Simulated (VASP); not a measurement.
Input of a VASP 6.6.1 run:

Contents of POSCAR:

```
MgO
1.0
    0.0000000000      2.2407013595      2.3378139462
    2.2407013595      0.0000000000      2.3378139462
    2.2407013595      2.2407013595      0.0000000000
Mg O
1 1
Direct
    0.0000000000      0.0000000000      0.0000000000
    0.2500000000      0.2500000000      0.2500000000
```

INCAR.step1

```
SYSTEM = MgO
PREC = Accurate
ENCUT = 520
EDIFF = 1E-5
ISMEAR = 0
SIGMA = 0.01
LREAL = .False.
LASPH = .True.
NELM = 100
ALGO = Normal
ISIF = 2
LWAVE = .True.
NBANDS = 11
GGA = PE
```

File INCAR.step2:

```
SYSTEM = MgO
PREC = Accurate
ENCUT = 520
EDIFF = 1E-7
ISMEAR = 0
SIGMA = 0.01
LREAL = .False.
LASPH = .True.
NELM = 100
ALGO = Normal
ISIF = 2
LWAVE = .False.
LCHARG = .True.
GGA = PE
LHFCALC = .True.
HFSCREEN = 0.2079
PRECFOCK = Normal
LELF = .True.
LVHAR = .True.
NBANDS = 11
ISTART = 1
```

File KPOINTS:

```
Automatic mesh
0
Gamma
  6 6 6
  0 0 0
```

Potentials or basis: VASP PAW PBE potentials, release 64 (Mg, O).

The run is started by

```console
$ cat potpaw_PBE.64/Mg/POTCAR potpaw_PBE.64/O/POTCAR > POTCAR
$ cp INCAR.step1 INCAR
$ mpirun -np 1 vasp_std > vasp.out
$ cp INCAR.step2 INCAR
$ mpirun -np 1 vasp_std > vasp.out
```

Estimate the pressure.

1.4 GPa.

What does it give for the band gap on the k mesh?

5.28 eV.

Stress tensor (GPa, compression positive):
```
 2.17  0.00  0.00
 0.00  2.17  0.00
 0.00  0.00 -0.10
```

Caveat: the cell differs from its parent crystal (epitaxial xy strain -1.8%); the structure was generated, so it needn't be the stable form of MgO; the PAW data sets were made with another functional, which shifts forces and pressure a little.

Cost: the HSE06 single point behind this (2 atoms in its input) took 28 min of wall time on one MPI rank of Intel Xeon Platinum 8259CL (Skylake/Cascade Lake). The host was shared with other jobs, which can slow a run.
